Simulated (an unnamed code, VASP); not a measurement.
# MgSe: VASP beside the unnamed code

```
Mg Se
1.0
     0.00000    2.96843    2.96843
     2.96843    0.00000    2.96843
     2.96843    2.96843    0.00000
Mg Se
1 1
Direct
  0.00000 0.00000 0.00000
  0.25000 0.25000 0.25000
```

Alike in both runs: functional PBEsol; k mesh 8 × 8 × 8; occupations gaussian, width 0.02 eV; no spin polarisation.

The unnamed code relaxed the structure, and its values are those at the end. VASP's run is a single point on that final structure, the one shown.

|  | VASP | unnamed code |
| --- | --- | --- |
| version | VASP 6.6.1 | unnamed code |
| potentials or method | VASP PAW PBE potentials, release 64 (Mg, Se), cutoff 600 eV | scalar-relativistic, plane waves, PAW |
| valence electrons in the cell | 8 | 26 |

|  | VASP | unnamed code | unnamed code less VASP |
| --- | --- | --- | --- |
| gap on the k mesh at the Fermi level (eV) | 2.52 | 2.52 | -0.002 |
| least direct gap on the mesh (eV) | 2.52 | 2.52 | -0.002 |
| pressure (GPa) | 0.0 | 0.0 | 0.00 |

VASP's potentials were made for PBE, not for PBEsol, and the unnamed code warns of the same on its side. The functional is the same, so the differences come from potentials, cutoffs and numerics. VASP's potentials hold 8 valence electrons a cell and the unnamed code's 26, so a difference there can come from the potentials and not from the codes.

Run times:

- unnamed code: 2.6 s of wall time on 6 threads of an Arm Neoverse V1, started by `dft run input.yaml --threads 6 --pin off --max-ram 17408MiB --backend cpu --events-out ev --progress --plain --runs-dir out`.

Each run was timed once on a shared host, so it is rough. The unnamed code's time covers its whole relaxation, of 4 steps. The unnamed code was a development build. These times show the scale of the cost.
